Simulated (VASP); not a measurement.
## S: single point with LDA

The system is S.

```
S
1.0
     0.00000    1.99396    1.99396
     1.99396    0.00000    1.99396
     1.99396    1.99396    0.00000
S
1
Cartesian
  0.0000 0.0000 0.0000
```

This isn't the form of S at room conditions, which is orthorhombic, of S8 rings.

```
Program             : VASP 6.6.1
Task                : single point
Functional          : LDA
Potentials or basis : VASP PAW LDA potentials, release 64 (S)
Cutoff              : 500 eV
k mesh              : 16 × 16 × 16
Occupations         : fermi-dirac, width 0.03 eV
Spin                : no spin polarisation
```

```json
{"Pressure": "-6.5 GPa", "Band gap on the k mesh": "zero (bands 3 and 4 overlap by 5.73 eV)"}
```

Levels at points of the mesh, in eV from the Fermi level:
| k point | band 1 | band 2 | band 3 | band 4 | band 5 | band 6 | band 7 |
| --- | --- | --- | --- | --- | --- | --- | --- |
| (0.00, 0.00, 0.00) | -16.66 | 3.17 | 3.17 | 3.17 | 12.10 | 12.10 | 12.10 |
| (0.50, 0.00, 0.00) | -12.54 | -7.44 | 1.88 | 1.88 | 9.38 | 11.31 | 11.31 |
| (0.50, 0.50, 0.00) | -10.89 | -6.43 | -0.85 | -0.85 | 5.28 | 5.84 | 21.92 |

It took 21 s on 1 thread of Intel Xeon 8259CL (shared host), peak memory 0.13 GiB.

Caveat: the cell stands under tension.
